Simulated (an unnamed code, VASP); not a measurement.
Two plane-wave programs on Cu

INCAR

```
SYSTEM = Cu
PREC = Accurate
ENCUT = 820
EDIFF = 1E-6
ISMEAR = -1
SIGMA = 0.1
LREAL = .False.
LASPH = .True.
NELM = 120
ALGO = Normal
ISIF = 2
LWAVE = .False.
LCHARG = .True.
GGA = CA
LELF = .True.
LVHAR = .True.
NBANDS = 46
GGA_COMPAT = .False.
```

Contents of KPOINTS:

```
Automatic mesh
0
Gamma
  7 7 2
  0 0 0
```

The input POSCAR:

```
Cu
1.0
    2.5307600000      0.0000000000      0.0000000000
   -1.2653800000      2.1917100000      0.0000000000
    0.0000000000      0.0000000000      8.2618200000
Cu
4
Direct
    0.9925800000      0.9985900000      0.9998000000
    0.3303222115      0.6569400000      0.2506100000
    0.0082400000      0.0061200000      0.5010500000
    0.6724400000      0.3369600000      0.7519600000
```

Input for the unnamed code:

```yaml
crystal:
  lattice:
    - [2.53076, 0.0, 0.0]
    - [-1.26538, 2.19171, 0.0]
    - [0.0, 0.0, 8.26182]
  atoms:
    - { symbol: Cu, position: [0.99258, 0.99859, 0.9998] }
    - { symbol: Cu, position: [0.3303222115095861, 0.65694, 0.25061] }
    - { symbol: Cu, position: [0.00824, 0.00612, 0.50105] }
    - { symbol: Cu, position: [0.67244, 0.33696, 0.75196] }
basis:
  ecutwfc: 540.0
  xc_grid: 2
kpoints:
  mp_grid:
    grid: [7, 7, 2]
hamiltonian:
  xc: lda
scf:
  convergence:
    dr2_threshold: 1.0e-09
  occupations:
    method: fermi_dirac
    width: 0.1
output:
  forces: true
  stress: true
```

Alike in both runs: task single point; functional LDA; k mesh 7 × 7 × 2; occupations fermi-dirac, width 0.1 eV; no spin polarisation.

|  | VASP | unnamed code |
| --- | --- | --- |
| version | VASP 6.6.1 | unnamed code |
| potentials or method | VASP PAW LDA potentials, release 64 (Cu_sv_GW), cutoff 820 eV | plane waves, PAW |
| valence electrons in the cell | 76 | 76 |

|  | VASP | unnamed code | unnamed code less VASP |
| --- | --- | --- | --- |
| pressure (GPa) | -10.2 | -8.8 | +1.43 |
| traceless stress, the component that is largest in VASP (GPa) | -0.27 | -0.27 | -0.004 |
| rms of the force components (eV/Å) | 0.043 | 0.042 | -0.0007 |

LDA's correlation is that of Perdew and Zunger in VASP and of Perdew and Wang (1992) in the unnamed code. Atom by atom the forces differ by 0.001 eV/Å (rms over components). The unnamed code's warnings: stress scf threshold loose.

The k mesh is coarse, so the values compare programs but aren't converged.
